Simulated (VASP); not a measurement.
**Al: single point with PBE**

Al, a slab with vacuum:

```
CELL_PARAMETERS angstrom
1.46024 2.52922 0.00000
-2.92049 0.00000 0.00000
0.00000 0.00000 30.13286
ATOMIC_POSITIONS crystal
Al 0.00000 0.00000 0.56939
Al 0.66667 0.33333 0.64622
Al 0.33333 0.66667 0.72379
Al 0.00000 0.00000 0.80148
```

| Property | Result |
| --- | --- |
| Program | VASP 6.6.1 |
| Task | single point |
| Functional | PBE |
| Potentials or basis | VASP PAW PBE potentials, release 64 (Al) |
| Cutoff | 400 eV |
| k mesh | 21 × 21 × 1 |
| Occupations | methfessel-paxton, width 0.1 eV |
| Spin | no spin polarisation |
| Dipole correction | yes |
| Further INCAR settings | ALGO = Normal; EDIFF = 1e-06; NBANDS = 14; NELMDL = -8 |

```yaml
Largest_force: 0.136 eV/Å
Band_gap_on_the_k_mesh: zero (bands 6 and 7 overlap by 2.21 eV)
```

Forces on the atoms (eV/Å):
```
Al   0.000  0.000  0.024
Al   0.000  0.000  0.136
Al   0.000  0.000 -0.069
Al   0.000  0.000 -0.091
```

Levels at points of the mesh, in eV from the Fermi level:
| k point | band 4 | band 5 | band 6 | band 7 | band 8 | band 9 |
| --- | --- | --- | --- | --- | --- | --- |
| (0.00, 0.00, 0.00) | -5.62 | -3.18 | -0.30 | 2.23 | 3.55 | 3.94 |

It took 2.8 min on 1 thread of Intel(R) Xeon(R) Processor (Emerald Rapids), on a shared host, peak memory 0.29 GiB.
